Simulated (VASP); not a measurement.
# GaN (F-43m) in VASP: further runs, part 2 of 2

VASP 6.6.1. Earlier steps stand in the parts before.

### 3 Single point, LDA, non-collinear spin, zero start, spin-orbit coupling

File INCAR:

```
PREC     = Accurate       # precision mode
ENCUT    = 1330           # plane-wave cutoff, eV
EDIFF    = 1E-6           # SCF threshold, eV
ISMEAR   = -1             # smearing method
SIGMA    = 0.05           # smearing width, eV
LREAL    = F              # projectors in reciprocal space
LASPH    = T              # aspherical terms in the spheres
NELM     = 200            # most SCF steps
ALGO     = Normal         # electronic algorithm
ISIF     = 2              # what is computed and relaxed
LWAVE    = F              # write WAVECAR
LCHARG   = F              # write CHGCAR
LNONCOLLINEAR= T              # non-collinear magnetism
MAGMOM   = 0 0 0 0 0 0    # initial moments
LORBIT   = 11             # projections on sites
LSORBIT  = T              # spin-orbit coupling
GGA_COMPAT= F            
LORBMOM  = T            
NBANDS   = 30             # bands
```

File KPOINTS:

```
Automatic mesh
0
Gamma
  10 10 10
```

File POSCAR:

```
GaN
1.0
    0.0000000000      2.2535006075      2.2535006075
    2.2535006075      0.0000000000      2.2535006075
    2.2535006075      2.2535006075      0.0000000000
Ga N
1 1
Direct
    0.0000000000      0.0000000000      0.0000000000
    0.2500000000      0.2500000000      0.2500000000
```

Potentials or basis: VASP PAW LDA potentials, release 64 (Ga_d, N_h).

Command:

```bash
> cat potpaw_LDA.64/Ga_d/POTCAR potpaw_LDA.64/N_h/POTCAR > POTCAR
> mpirun -np 1 vasp_ncl > vasp.out
```

OUTCAR:

```text
PREC = Accurate
   ENCUT = 1330
   EDIFF = 1E-6
   ISMEAR = -1
   LREAL = F
   LASPH = T
   NELM = 200
   ISIF = 2
   LNONCOLLINEAR = T
   LORBIT = 11
   LSORBIT = T

 ion  position               nearest neighbor table
   1  0.000  0.000  0.000-   2 1.95   2 1.95   2 1.95   2 1.95
   2  0.250  0.250  0.250-   1 1.95   1 1.95   1 1.95   1 1.95

  LATTYP: Found a face centered cubic cell.
 ALAT       =     4.5070012150

  Lattice vectors:

 A1 = (   0.0000000000,   2.2535006075,   2.2535006075)
 A2 = (   2.2535006075,   0.0000000000,   2.2535006075)
 A3 = (   2.2535006075,   2.2535006075,   0.0000000000)

Analysis of symmetry for initial positions (statically):
=====================================================================
 Subroutine PRICEL returns:
 Original cell was already a primitive cell.

 Routine SETGRP: Setting up the symmetry group for a
 face centered cubic supercell.

 Subroutine GETGRP returns: Found 24 space group operations
 (whereof 24 operations were pure point group operations)
 out of a pool of 48 trial point group operations.

The static configuration has the point symmetry T_d .

Analysis of symmetry for dynamics (positions and initial velocities):
=====================================================================
 Subroutine PRICEL returns:
 Original cell was already a primitive cell.

 Routine SETGRP: Setting up the symmetry group for a
 face centered cubic supercell.

 Subroutine GETGRP returns: Found 24 space group operations
 (whereof 24 operations were pure point group operations)
 out of a pool of 48 trial point group operations.

The dynamic configuration has the point symmetry T_d .

Analysis of structural, dynamic, and magnetic symmetry:
=====================================================================
 Subroutine PRICEL returns:
 Original cell was already a primitive cell.

 Routine SETGRP: Setting up the symmetry group for a
 face centered cubic supercell.

 Subroutine GETGRP returns: Found 24 space group operations
 (whereof 24 operations were pure point group operations)
 out of a pool of 48 trial point group operations.

The overall configuration has the point symmetry T_d .

 Subroutine INISYM returns: Found 24 space group operations
 (whereof 24 operations are pure point group operations),
 and found     1 'primitive' translations

----------------------------------------------------------------------------------------

                                     Primitive cell

  volume of cell :      22.8877

  direct lattice vectors                    reciprocal lattice vectors
     0.000000000  2.253500607  2.253500607    -0.221877020  0.221877020  0.221877020
     2.253500607  0.000000000  2.253500607     0.221877020 -0.221877020  0.221877020
     2.253500607  2.253500607  0.000000000     0.221877020  0.221877020 -0.221877020

  length of vectors
[... 936 lines left out ...]
------------------------ aborting loop because EDIFF is reached ----------------------------------------

  FORCE on cell =-STRESS in cart. coord.  units (eV):
  Direction    XX          YY          ZZ          XY          YZ          ZX
  --------------------------------------------------------------------------------------
  -------------------------------------------------------------------------------------
  Total       -0.7950691     -0.7950691     -0.7950691      0.0000000      0.0000000      0.0000000
  in kB      -55.6560566    -55.6560566    -55.6560566      0.0000000      0.0000000      0.0000000
  external PRESSURE =     -55.6560566 kB  Pullay stress =       0.0000000 kB

 VOLUME and BASIS-vectors are now :
 -----------------------------------------------------------------------------
  energy-cutoff  :     1330.00
  volume of cell :       22.89
      direct lattice vectors                 reciprocal lattice vectors
     0.000000000  2.253500607  2.253500607    -0.221877020  0.221877020  0.221877020
     2.253500607  0.000000000  2.253500607     0.221877020 -0.221877020  0.221877020
     2.253500607  2.253500607  0.000000000     0.221877020  0.221877020 -0.221877020

 POSITION                                       TOTAL-FORCE (eV/Angst)
 -----------------------------------------------------------------------------------
      0.00000      0.00000      0.00000         0.000000      0.000000      0.000000
      1.12675      1.12675      1.12675        -0.000000     -0.000000     -0.000000
 -----------------------------------------------------------------------------------
    total drift:                                0.000000      0.000000      0.000000

  FREE ENERGIE OF THE ION-ELECTRON SYSTEM (eV)
  ---------------------------------------------------
  free  energy   TOTEN  =       -13.9419257695 eV

  energy  without entropy=      -13.9419257692  energy(sigma->0) =      -13.94192577

 orbital moment (x)

 # of ion     p       d       tot
 ----------------------------------------
  1         0.000  -0.000  -0.000
  2        -0.000   0.000  -0.000
 ----------------------------------------
           -0.000  -0.000  -0.000

 orbital moment (y)

 # of ion     p       d       tot
 ----------------------------------------
  1         0.000   0.000   0.000
  2        -0.000   0.000  -0.000
 ----------------------------------------
            0.000   0.000   0.000

 orbital moment (z)

 # of ion     p       d       tot
 ----------------------------------------
  1         0.000  -0.000  -0.000
  2        -0.000   0.000  -0.000
 ----------------------------------------
           -0.000  -0.000  -0.000

 Spin-Orbit-Coupling matrix elements

 Ion:    1  E_soc:     -0.0112626
 l=   1
     0.0000000    -0.0010364    -0.0010364
    -0.0010364     0.0000000    -0.0010364
    -0.0010364    -0.0010364     0.0000000
 l=   2
     0.0000000    -0.0001754     0.0000000    -0.0001754    -0.0006653
    -0.0001754     0.0000000    -0.0004990    -0.0001754    -0.0001663
     0.0000000    -0.0004990     0.0000000    -0.0004990     0.0000000
    -0.0001754    -0.0001754    -0.0004990     0.0000000    -0.0001663
    -0.0006653    -0.0001663     0.0000000    -0.0001663     0.0000000
 l=   3
     0.0000000     0.0000000     0.0000000     0.0000000     0.0000000     0.0000000     0.0000000
     0.0000000     0.0000000     0.0000000     0.0000000     0.0000000     0.0000000     0.0000000
     0.0000000     0.0000000     0.0000000     0.0000000     0.0000000     0.0000000     0.0000000
     0.0000000     0.0000000     0.0000000     0.0000000     0.0000000     0.0000000     0.0000000
     0.0000000     0.0000000     0.0000000     0.0000000     0.0000000     0.0000000     0.0000000
     0.0000000     0.0000000     0.0000000     0.0000000     0.0000000     0.0000000     0.0000000
     0.0000000     0.0000000     0.0000000     0.0000000     0.0000000     0.0000000     0.0000000

 Ion:    2  E_soc:     -0.0001186
 l=   1
     0.0000000    -0.0000198    -0.0000198
    -0.0000198     0.0000000    -0.0000198
    -0.0000198    -0.0000198     0.0000000
 l=   2
     0.0000000     0.0000000     0.0000000     0.0000000     0.0000000
     0.0000000     0.0000000     0.0000000     0.0000000     0.0000000
     0.0000000     0.0000000     0.0000000     0.0000000     0.0000000
     0.0000000     0.0000000     0.0000000     0.0000000     0.0000000
     0.0000000     0.0000000     0.0000000     0.0000000     0.0000000
 l=   3
     0.0000000     0.0000000     0.0000000     0.0000000     0.0000000     0.0000000     0.0000000
     0.0000000     0.0000000     0.0000000     0.0000000     0.0000000     0.0000000     0.0000000
     0.0000000     0.0000000     0.0000000     0.0000000     0.0000000     0.0000000     0.0000000
     0.0000000     0.0000000     0.0000000     0.0000000     0.0000000     0.0000000     0.0000000
     0.0000000     0.0000000     0.0000000     0.0000000     0.0000000     0.0000000     0.0000000
     0.0000000     0.0000000     0.0000000     0.0000000     0.0000000     0.0000000     0.0000000
     0.0000000     0.0000000     0.0000000     0.0000000     0.0000000     0.0000000     0.0000000

 total charge

# of ion       s       p       d       tot
------------------------------------------
    1        0.799   0.910  10.176  11.884
    2        0.701   1.502   0.000   2.203
--------------------------------------------------
tot          1.500   2.411  10.176  14.087

 magnetization (x)

# of ion       s       p       d       tot
------------------------------------------
    1        0.000   0.000  -0.000  -0.000
    2       -0.000   0.000   0.000   0.000
--------------------------------------------------
tot         -0.000   0.000  -0.000   0.000

 magnetization (y)

# of ion       s       p       d       tot
------------------------------------------
    1        0.000   0.000   0.000   0.000
    2       -0.000  -0.000   0.000  -0.000
--------------------------------------------------
tot         -0.000  -0.000   0.000  -0.000

 magnetization (z)

# of ion       s       p       d       tot
------------------------------------------
    1        0.000   0.000   0.000   0.000
    2       -0.000  -0.000   0.000  -0.000
--------------------------------------------------
tot         -0.000  -0.000   0.000  -0.000
```

It took 6.2 min on 1 thread of Intel Xeon Platinum 8259CL at 2.50GHz (Skylake/Cascade Lake), shared host; peak memory 0.55 GiB.

What came out:

* Free energy: -13.9419 eV
* Pressure: -5.6 GPa
* Net moment: 0.00 μB per cell
* Valence electrons inside the program's atomic spheres: Ga 11.88; N 2.20

Moments on the atoms (μB; x, y, z):
```
Ga  0.00 0.00 0.00
N   0.00 0.00 0.00
```

Caveat: the cell stands under tension.

### 4 Single point, B3LYP

POSCAR is that of step 3.

File INCAR.step1:

```
PREC = Accurate ; ENCUT = 1000
EDIFF = 1E-5 ; ISMEAR = -1
SIGMA = 0.05 ; LREAL = F
LASPH = T ; NELM = 120
ALGO = Normal ; ISIF = 2
LWAVE = T ; NBANDS = 16
GGA = PE ; GGA_COMPAT = F
```

File INCAR.step2:

```
PREC = Accurate ; ENCUT = 1000
EDIFF = 1E-6 ; ISMEAR = -1
SIGMA = 0.05 ; LREAL = F
LASPH = T ; NELM = 120
ALGO = Normal ; ISIF = 2
LWAVE = F ; LCHARG = T
GGA = B3 ; LHFCALC = T
AEXX = 0.2 ; AGGAX = 0.72
AGGAC = 0.81 ; ALDAC = 0.19
PRECFOCK = Normal ; LELF = T
LVHAR = T ; NBANDS = 16
ISTART = 1 ; GGA_COMPAT = F
```

File KPOINTS:

```
regular mesh
0
Gamma
  6 6 6
```

Potentials or basis: VASP PAW PBE potentials, release 64 (Ga_d, N_h).

Command:

```bash
> cat potpaw_PBE.64/Ga_d/POTCAR potpaw_PBE.64/N_h/POTCAR > POTCAR
> cp INCAR.step1 INCAR
> mpirun -np 1 vasp_std > vasp.out
> cp INCAR.step2 INCAR
> mpirun -np 1 vasp_std > vasp.out
```

Wall time 40 min (1 thread of Intel Xeon 6975P-C (Granite Rapids), shared host); peak memory 0.24 GiB.

Results (log left out):

- Free energy: -13.9871 eV
- Pressure: 5.3 GPa
- Band gap on the k mesh: 3.40 eV

Levels at points of the mesh, in eV from the valence-band top:
| k point | band 6 | band 7 | band 8 | band 9 | band 10 | band 11 | band 12 | band 13 |
| --- | --- | --- | --- | --- | --- | --- | --- | --- |
| (0.00, 0.00, 0.00) | -14.98 | 0.00 | 0.00 | 0.00 | 3.40 | 12.21 | 12.21 | 12.21 |
| (0.50, 0.00, 0.00) | -13.32 | -7.40 | -1.03 | -1.03 | 6.43 | 10.85 | 12.28 | 12.28 |
| (0.50, 0.50, 0.00) | -12.77 | -6.49 | -2.85 | -2.85 | 5.08 | 8.50 | 13.92 | 16.21 |

Caveat: the cell stands under pressure; the PAW data sets were made with another functional, which shifts forces and pressure a little.

### 5 Single point, r2SCAN

This run uses another cell than the first one, of 11.37 Å³/atom.

File POSCAR:

```
GaN
1.0
    0.0000000000      2.2489367099      2.2489367099
    2.2489367099      0.0000000000      2.2489367099
    2.2489367099      2.2489367099      0.0000000000
Ga N
1 1
Direct
    0.0000000000      0.0000000000      0.0000000000
    0.2500000000      0.2500000000      0.2500000000
```

File INCAR.step1:

```
PREC = Accurate
ENCUT = 1460
ISMEAR = -1
SIGMA = 0.05
LREAL = F
LASPH = T
NELM = 120
NBANDS = 16
GGA = PE
ALGO = Normal
EDIFF = 1E-5
LWAVE = T
LCHARG = F
GGA_COMPAT = F
```

File INCAR.step2:

```
PREC = Accurate
ENCUT = 1460
EDIFF = 1E-6
ISMEAR = -1
SIGMA = 0.05
LREAL = F
LASPH = T
NELM = 120
ALGO = Normal
ISIF = 2
LWAVE = F
LCHARG = F
METAGGA = R2SCAN
LMIXTAU = T
NBANDS = 16
ISTART = 1
GGA_COMPAT = F
```

File KPOINTS:

```
regular mesh
0
Gamma
  10 10 10
```

Command:

```bash
> cat potpaw_PBE.64/Ga_d/POTCAR potpaw_PBE.64/N_h/POTCAR > POTCAR
> cp INCAR.step1 INCAR
> mpirun -np 1 vasp_std > vasp.out
> cp INCAR.step2 INCAR
> mpirun -np 1 vasp_std > vasp.out
```

Wall time 3.8 min (1 thread of AMD EPYC 7R13 (Zen 3), shared host); peak memory 0.28 GiB.

The run converged. Its results:

- Free energy: -21.9002 eV
- Pressure: 1.1 GPa
- Band gap on the k mesh: 2.16 eV

Levels at points of the mesh, in eV from the valence-band top:
```tsv
k point	band 5	band 6	band 7	band 8	band 9	band 10	band 11	band 12	band 13	band 14
(0.00, 0.00, 0.00)	-13.48	-13.48	0.00	0.00	0.00	2.16	11.05	11.05	11.05	18.64
(0.50, 0.00, 0.00)	-13.43	-12.35	-7.19	-1.00	-1.00	5.21	9.47	11.04	11.04	16.56
(0.50, 0.50, 0.00)	-13.40	-11.97	-6.24	-2.80	-2.80	3.77	7.28	12.62	15.01	15.01
```

Caveat: the PAW data sets were made with another functional, which shifts forces and pressure a little.

### 6 Single point, BHLYP

This run uses another cell than the first one, of 10.99 Å³/atom.

File POSCAR:

```
GaN
1.0
    0.0000000000      2.2230441631      2.2230441631
    2.2230441631      0.0000000000      2.2230441631
    2.2230441631      2.2230441631      0.0000000000
Ga N
1 1
Direct
    0.0000000000      0.0000000000      0.0000000000
    0.2500000000      0.2500000000      0.2500000000
```

File INCAR.step1:

```
SYSTEM = GaN
PREC = Accurate
ENCUT = 1000
EDIFF = 1E-5
ISMEAR = -1
SIGMA = 0.05
LREAL = .FALSE.
LASPH = .TRUE.
NELM = 120
ALGO = Normal
ISIF = 2
LWAVE = .TRUE.
LCHARG = .FALSE.
NBANDS = 16
GGA = PE
GGA_COMPAT = .FALSE.
```

File INCAR.step2:

```
SYSTEM = GaN
PREC = Accurate
ENCUT = 1000
EDIFF = 1E-6
ISMEAR = -1
SIGMA = 0.05
LREAL = .FALSE.
LASPH = .TRUE.
NELM = 120
ALGO = Normal
ISIF = 2
LWAVE = .FALSE.
LCHARG = .FALSE.
GGA = B5
LHFCALC = .TRUE.
AEXX = 0.5
ALDAX = 0.5
AGGAX = 0.5
AGGAC = 1.0
ALDAC = 0.0
PRECFOCK = Normal
NBANDS = 16
ISTART = 1
GGA_COMPAT = .FALSE.
```

File KPOINTS:

```
Automatic mesh
0
G
  5 5 5
  0 0 0
```

Potentials or basis: VASP PAW PBE potentials, release 64 (Ga_d, N_h).

Command:

```bash
> cat potpaw_PBE.64/Ga_d/POTCAR potpaw_PBE.64/N_h/POTCAR > POTCAR
> cp INCAR.step1 INCAR
> mpirun -np 1 vasp_std > vasp.out
> cp INCAR.step2 INCAR
> mpirun -np 1 vasp_std > vasp.out
```

It took 16 min on 1 thread of AMD EPYC 9R45 (Zen 5), shared host; peak memory 0.18 GiB.

Results (log left out):

| Quantity | Value |
| --- | --- |
| Free energy | -18.1927 eV |
| Pressure | 8.2 GPa |
| Band gap on the k mesh | 6.36 eV |

Levels at points of the mesh, in eV from the valence-band top:
| k point | band 7 | band 8 | band 9 | band 10 | band 11 | band 12 |
| --- | --- | --- | --- | --- | --- | --- |
| (0.00, 0.00, 0.00) | 0.00 | 0.00 | 0.00 | 6.36 | 15.51 | 15.51 |

Caveat: the k points lie up to 0.49 Å⁻¹ apart; the PAW data sets were made with another functional, which shifts forces and pressure a little.

### 7 The runs side by side

| level | potentials or basis | spin | cell | k mesh | cutoff (eV) | grid for exact exchange (PRECFOCK) | share of exact exchange | gap on the mesh (eV) | pressure (GPa) |
| --- | --- | --- | --- | --- | --- | --- | --- | --- | --- |
| B3LYP | VASP PAW PBE potentials, release 64 (Ga_d, N) | off | a = 3.187 Å, angles 60.0°, 2 atoms | 5 × 5 × 5 | 520 | Normal | 0.2 | 3.43 | 5.2 |
| LDA | VASP PAW LDA potentials, release 64 (Ga_d, N_h) | non-collinear, zero start, SOC | a = 3.187 Å, angles 60.0°, 2 atoms | 10 × 10 × 10 | 1330 | - | - | - | -5.6 |
| B3LYP | VASP PAW PBE potentials, release 64 (Ga_d, N_h) | off | a = 3.187 Å, angles 60.0°, 2 atoms | 6 × 6 × 6 | 1000 | Normal | 0.2 | 3.40 | 5.3 |
| r2SCAN | VASP PAW PBE potentials, release 64 (Ga_d, N_h) | off | a = 3.180 Å, angles 60.0°, 2 atoms | 10 × 10 × 10 | 1460 | - | - | 2.16 | 1.1 |
| BHLYP | VASP PAW PBE potentials, release 64 (Ga_d, N_h) | off | a = 3.144 Å, angles 60.0°, 2 atoms | 5 × 5 × 5 | 1000 | Normal | 0.5 | 6.36 | 8.2 |

Alike in all rows: task single point; smearing fermi-dirac 0.05 eV.

Caveats: some runs use coarse meshes; the PAW data sets were made with another functional, which shifts forces and pressure a little (at least some runs); the cell stands under tension (at least some runs); the cell stands under pressure (at least some runs).

Absolute energies hang on the potentials; compare differences alone.
